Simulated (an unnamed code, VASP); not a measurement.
## One calculation of Cl, two programs

```
Cl
1.0
     4.07404    0.00000    0.00000
    -2.03702    3.52822    0.00000
     0.00000    0.00000    6.54702
Cl
3
Direct
  0.08138 0.00000 0.33333
  0.00000 0.08138 0.66667
  0.91862 0.91862 0.00000
```

Alike in both runs: functional PBEsol; k mesh 12 × 12 × 10; occupations gaussian, width 0.1 eV; no spin polarisation.

The unnamed code relaxed the structure, and its values are those at the end. VASP's run is a single point on that final structure, the one shown.

|  | VASP | unnamed code |
| --- | --- | --- |
| version | VASP 6.6.1 | unnamed code |
| potentials or method | VASP PAW PBE potentials, release 64 (Cl) | scalar-relativistic, plane waves, PAW |
| plane-wave cutoff (eV) | 500 | 420 |
| valence electrons in the cell | 21 | 21 |

```csv
,VASP,unnamed code,unnamed code less VASP
gap on the k mesh at the Fermi level (eV),none,none,-
pressure (GPa),-0.1,0.0,+0.09
rms of the force components (eV/Å),0.004,0.000,-0.0039
```

VASP's potentials were made for PBE, not for PBEsol. A gap of «none» marks a metal or a gap that the smearing closes.
